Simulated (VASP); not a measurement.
# Si2Ge (Fmmm) in VASP: single point with PBE

Aim: the single point of Si2Ge with PBE.

All numbers are computed with VASP 6.6.1; they aren't measurements. Logs are shortened: lines on timing, memory, paths and dates and some standing lists are left out, and cuts for length are marked.

## (1) The cell of the first run

It takes space group Fmmm (No. 69, orthorhombic). Conventional cell: a = 3.516 Å, b = 3.987 Å, c = 14.112 Å, α = 90.00°, β = 90.00°, γ = 90.00°. Si (site symmetry mm2) has 10 Si at 2.66 to 3.52 Å and 4 Ge at 3.04 to 3.19 Å within 3.6 Å. Within 3.6 Å of Ge (site symmetry mmm) lie 6 Ge at 2.66 to 3.52 Å and 8 Si at 3.04 to 3.19 Å.

The cell was generated, and may not be a known phase.

## (2) Single point, PBE

Contents of INCAR:

```
SYSTEM = Si2Ge
ALGO = Normal ; EDIFF = 1E-6
ENCUT = 500 ; GGA = PE
GGA_COMPAT = .FALSE. ; ISIF = 2
ISMEAR = 0 ; LASPH = .TRUE.
LCHARG = .FALSE. ; LREAL = .FALSE.
LWAVE = .FALSE. ; NBANDS = 18
NELM = 120 ; PREC = Accurate
SIGMA = 0.2
```

Contents of KPOINTS:

```
k-points
0
G
  7 7 7
  0 0 0
```

Contents of POSCAR:

```
Si2Ge
1.0
    0.0000000000      1.9936166787      7.0561689120
    1.7578591599      0.0000000000      7.0561689120
    1.7578591599      1.9936166787      0.0000000000
Si Ge
2 1
Direct
    0.3239118209      0.3239118209      0.6760881791
    0.6760881791      0.6760881791      0.3239118209
    0.0000000000      0.0000000000      0.0000000000
```

Potentials or basis: VASP PAW PBE potentials, release 64 (Si, Ge_d).

Launch:

```bash
cat potpaw_PBE.64/Si/POTCAR potpaw_PBE.64/Ge_d/POTCAR > POTCAR
mpirun -np 1 vasp_std > vasp.out
```

OUTCAR:

```text
SYSTEM = Si2Ge
   EDIFF = 1E-6
   ENCUT = 500
   GGA = PE
   ISIF = 2
   ISMEAR = 0
   LASPH = .TRUE.
   LREAL = .FALSE.
   NELM = 120
   PREC = Accurate

 ion  position               nearest neighbor table
   1  0.324  0.324  0.676-   2 2.73   2 2.73   2 2.89   2 2.89
   2  0.676  0.676  0.324-   1 2.73   1 2.73   1 2.89   1 2.89
   3  0.000  0.000  0.000-

  LATTYP: Found a face centered orthorhombic cell.
 ALAT       =     3.5157183198
 B/A-ratio  =     1.1341162729
 C/A-ratio  =     4.0140695415

  Lattice vectors:

 A1 = (   0.0000000000,   1.9936166787,   7.0561689120)
 A2 = (   1.7578591599,   0.0000000000,   7.0561689120)
 A3 = (   1.7578591599,   1.9936166787,   0.0000000000)

Analysis of symmetry for initial positions (statically):
=====================================================================
 Subroutine PRICEL returns:
 Original cell was already a primitive cell.

 Routine SETGRP: Setting up the symmetry group for a
 face centered orthorhombic supercell.

 Subroutine GETGRP returns: Found  8 space group operations
 (whereof  8 operations were pure point group operations)
 out of a pool of  8 trial point group operations.

The static configuration has the point symmetry D_2h.

Analysis of symmetry for dynamics (positions and initial velocities):
=====================================================================
 Subroutine PRICEL returns:
 Original cell was already a primitive cell.

 Routine SETGRP: Setting up the symmetry group for a
 face centered orthorhombic supercell.

 Subroutine GETGRP returns: Found  8 space group operations
 (whereof  8 operations were pure point group operations)
 out of a pool of  8 trial point group operations.

The dynamic configuration has the point symmetry D_2h.

 Subroutine INISYM returns: Found  8 space group operations
 (whereof  8 operations are pure point group operations),
 and found     1 'primitive' translations

----------------------------------------------------------------------------------------

                                     Primitive cell

  volume of cell :      49.4567

  direct lattice vectors                    reciprocal lattice vectors
     0.000000000  1.993616679  7.056168912    -0.284436894  0.250800470  0.070859982
     1.757859160  0.000000000  7.056168912     0.284436894 -0.250800470  0.070859982
     1.757859160  1.993616679  0.000000000     0.284436894  0.250800470 -0.070859982

  length of vectors
     7.332395732  7.271835294  2.657927066     0.385780196  0.385780196  0.385780196

  position of ions in fractional coordinates (direct lattice)
     0.323911821  0.323911821  0.676088179
     0.676088179  0.676088179  0.323911821
     0.000000000  0.000000000  0.000000000

  ion indices of the primitive-cell ions
   primitive index   ion index
                 1           1
                 2           2
                 3           3

----------------------------------------------------------------------------------------

 KPOINTS: k-points

Automatic generation of k-mesh.
 Grid dimensions read from file:
 generate k-points for:    7    7    7

 Generating k-lattice:

  Cartesian coordinates                     Fractional coordinates (reciprocal lattice)
    -0.040633842  0.035828639  0.010122855     0.142857143  0.000000000 -0.000000000
     0.040633842 -0.035828639  0.010122855     0.000000000  0.142857143  0.000000000
     0.040633842  0.035828639 -0.010122855    -0.000000000  0.000000000  0.142857143

  Length of vectors
     0.055111457  0.055111457  0.055111457

  Shift w.r.t. Gamma in fractional coordinates (k-lattice)
     0.000000000  0.000000000  0.000000000

 Subroutine IBZKPT returns following result:
 ===========================================

 Found     64 irreducible k-points:

 Following reciprocal coordinates:
            Coordinates               Weight
  0.000000  0.000000  0.000000      1.000000
  0.142857  0.000000 -0.000000      8.000000
  0.285714 -0.000000 -0.000000      8.000000
  0.428571  0.000000 -0.000000      8.000000
  0.142857  0.142857  0.000000      2.000000
  0.285714  0.142857 -0.000000      8.000000
[... 16 lines left out ...]
  0.000000  0.142857  0.142857      2.000000
  0.285714  0.142857  0.142857      4.000000
 [... further k-points ...]
   k-points           NKPTS =     64   k-points in BZ     NKDIM =     64   number of bands    NBANDS=     18
   number of dos      NEDOS =    301   number of ions     NIONS =      3
   total plane-waves  NPLWV =  58320
   dimension x,y,z NGX =    54 NGY =   54 NGZ =   20
   dimension x,y,z NGXF=   108 NGYF=  108 NGZF=   40
   ions per type =               2   1
   NGX,Y,Z   is equivalent  to a cutoff of  12.24, 12.35, 12.51 a.u.
   NGXF,Y,Z  is equivalent  to a cutoff of  24.49, 24.69, 25.02 a.u.
 SYSTEM =  Si2Ge
   PREC   = accura    normal or accurate (medium, high low for compatibility)
   ISTART =      0    job   : 0-new  1-cont  2-samecut
   ICHARG =      2    charge: 1-file 2-atom 10-const
   ISPIN  =      1    spin polarized calculation?
   LNONCOLLINEAR =      F non collinear calculations
   LSORBIT =      F    spin-orbit coupling
   LASPH  =      T    aspherical Exc in radial PAW
   ENCUT  =  500.0 eV  36.75 Ry    6.06 a.u.  13.37 13.26  4.85*2*pi/ulx,y,z
   NELM   =    120;   NELMIN=  2; NELMDL= -5     # of ELM steps
   EDIFF  = 0.1E-05   stopping-criterion for ELM
   LREAL  =      F    real-space projection
   EDIFFG = 0.1E-04   stopping-criterion for IOM
   NSW    =      0    number of steps for IOM
   IBRION =     -1    ionic relax: 0-MD 1-quasi-New 2-CG
   NFREE  =      0    steps in history (QN), initial steepest desc. (CG)
   ISIF   =      2    stress and relaxation
   ISYM   =      2    0-nonsym 1-usesym 2-fastsym
   POTIM  = 0.5000    time-step for ionic-motion
   TEBEG  =    0.0;   TEEND  =   0.0 temperature during run
   PSTRESS=    0.0 pullay stress
   NELECT =      22.0000    total number of electrons
   NUPDOWN=      -1.0000    fix difference up-down
   EMIN   =  10.00;   EMAX   =-10.00  energy-range for DOS
   EFERMI =   0.00;   METHOD = LEGACY
   ISMEAR =     0;   SIGMA  =   0.20  broadening in eV -4-tet -1-fermi 0-gaus
   EFERMI_NEDOS =   21; number of points for ismear=-14 and -15
   IALGO  =     38    algorithm
   IMIX   =      4    mixing-type and parameters
     AMIX     =   0.40;   BMIX     =  1.00
     AMIX_MAG =   1.60;   BMIX_MAG =  1.00
  volume/ion in A,a.u.               =      16.49       111.25
  Fermi-wavevector in a.u.,A,eV,Ry     =   1.249705  2.361600 21.249068  1.561762
  Thomas-Fermi vector in A             =   2.383733
   LORBIT       =      0    0 simple, 1 ext, 2 COOP (PROOUT), +10 PAW based schemes
   GGA     = PE    functional components
   LHFCALC =     F    Hartree Fock is set to
   AEXX    =    0.0000 exact exchange contribution
   IVDW    =     0    specifies the selected vdW correction
   LEPSILON=     F    determine dielectric tensor
   LRPA    =     F    only Hartree local field effects (RPA)
 non-spin polarized calculation
 Gauss-broadening in eV      SIGMA  =   0.20
  energy-cutoff  :      500.00
  volume of cell :       49.46
 maximum number of plane-waves:      1273
 NGX is ok and might be reduce to    54

 number of electron      22.0000016 magnetization

 Free energy of the ion-electron system (eV)
  ---------------------------------------------------
  ext. energy  EPLUGINS =         0.00000000
  ---------------------------------------------------
  free energy    TOTEN  =       -13.95890922 eV

  energy without entropy =      -13.94615723  energy(sigma->0) =      -13.95253322

 E-fermi :   8.3090     XC(G=0): -11.0884

 val. band max:        8.2209353700   @ k =   0.4286  -0.2857   0.2857
 cond. band min:       8.4343744992   @ k =   0.4286  -0.1429   0.2857
 fundamental gap:      0.2134391292
 Fermi energy:         8.3089979399

 k-point     1 :       0.0000    0.0000    0.0000
  band No.  band energies     occupation
      1     -16.4690      2.00000
      2     -16.4053      2.00000
      3     -16.2767      2.00000
      4     -16.2578      2.00000
      5     -16.1970      2.00000
      6      -5.2934      2.00000
[... 10 lines left out ...]
     17      17.3481      0.00000
     18      17.9246      0.00000

 k-point     2 :       0.1429    0.0000   -0.0000
  band No.  band energies     occupation
      1     -16.4448      2.00000
      2     -16.3832      2.00000
      3     -16.2891      2.00000
      4     -16.2626      2.00000
      5     -16.2096      2.00000
      6      -4.8495      2.00000
[... 10 lines left out ...]
     17      16.9886      0.00000
     18      18.8687      0.00000

 k-point     3 :       0.2857   -0.0000   -0.0000
  band No.  band energies     occupation
      1     -16.4251      2.00000
      2     -16.3277      2.00000
      3     -16.3025      2.00000
      4     -16.2622      2.00000
      5     -16.2345      2.00000
      6      -3.5222      2.00000
[... 10 lines left out ...]
     17      18.4035      0.00000
     18      18.9204      0.00000

 k-point     4 :       0.4286    0.0000   -0.0000
  band No.  band energies     occupation
      1     -16.4191      2.00000
      2     -16.3598      2.00000
      3     -16.2695      2.00000
      4     -16.2603      2.00000
      5     -16.2134      2.00000
      6      -1.3389      2.00000
[... 375 lines left out ...]
      4     -16.2752      2.00000
      5     -16.2203      2.00000
      6      -4.2720      2.00000
[... 10 lines left out ...]
     17      16.4281      0.00000
     18      18.8592      0.00000

 k-point    23 :       0.0000    0.1429    0.1429
  band No.  band energies     occupation
      1     -16.4080      2.00000
      2     -16.3740      2.00000
      3     -16.2945      2.00000
      4     -16.2752      2.00000
      5     -16.2203      2.00000
      6      -4.3285      2.00000
[... 10 lines left out ...]
     17      16.0372      0.00000
     18      18.5049      0.00000

 k-point    24 :       0.2857    0.1429    0.1429
  band No.  band energies     occupation
      1     -16.4039      2.00000
      2     -16.3765      2.00000
      3     -16.2895      2.00000
      4     -16.2772      2.00000
      5     -16.2276      2.00000
      6      -4.4843      2.00000
[... 10 lines left out ...]
     17      17.0200      0.00000
     18      19.2390      0.00000

 [... further k-points ...]

------------------------ aborting loop because EDIFF is reached ----------------------------------------

  FORCE on cell =-STRESS in cart. coord.  units (eV):
  Direction    XX          YY          ZZ          XY          YZ          ZX
  --------------------------------------------------------------------------------------
  -------------------------------------------------------------------------------------
  Total       -0.1989216      0.1554637     -0.0562713      0.0000000      0.0000000      0.0000000
  in kB       -6.4441828      5.0363390     -1.8229407      0.0000000      0.0000000      0.0000000
  external PRESSURE =      -1.0769282 kB  Pullay stress =       0.0000000 kB

 VOLUME and BASIS-vectors are now :
 -----------------------------------------------------------------------------
  energy-cutoff  :      500.00
  volume of cell :       49.46
      direct lattice vectors                 reciprocal lattice vectors
     0.000000000  1.993616679  7.056168912    -0.284436894  0.250800470  0.070859982
     1.757859160  0.000000000  7.056168912     0.284436894 -0.250800470  0.070859982
     1.757859160  1.993616679  0.000000000     0.284436894  0.250800470 -0.070859982

 POSITION                                       TOTAL-FORCE (eV/Angst)
 -----------------------------------------------------------------------------------
      1.75786      1.99362      4.57115         0.000000      0.000000     -0.016225
      1.75786      1.99362      9.54118         0.000000      0.000000      0.016225
      0.00000      0.00000      0.00000         0.000000      0.000000      0.000000
 -----------------------------------------------------------------------------------
    total drift:                                0.000000     -0.000000     -0.000000

  FREE ENERGIE OF THE ION-ELECTRON SYSTEM (eV)
  ---------------------------------------------------
  free  energy   TOTEN  =       -13.9589092163 eV

  energy  without entropy=      -13.9461572252  energy(sigma->0) =      -13.95253322
```

Run time: 100 s. Hardware: 1 thread of Intel Xeon 8481C, shared host; peak memory 0.25 GiB.

What came out:

```
Free energy            : -13.9589 eV
Pressure               : -0.1 GPa
Largest force          : 0.016 eV/Å
Band gap on the k mesh : zero (bands 11 and 12 overlap by 7.61 eV)
```

Forces on the atoms (eV/Å):
```
Si   0.000  0.000 -0.016
Si   0.000  0.000  0.016
Ge   0.000  0.000  0.000
```

Levels at points of the mesh, in eV from the Fermi level:
```csv
k point,band 8,band 9,band 10,band 11,band 12,band 13,band 14,band 15
"(0.00, 0.00, 0.00)",-9.94,-2.06,-1.49,5.44,6.47,6.67,6.75,7.61
```

The gap in the log of VASP goes by the Fermi energy; the results here count the filled bands.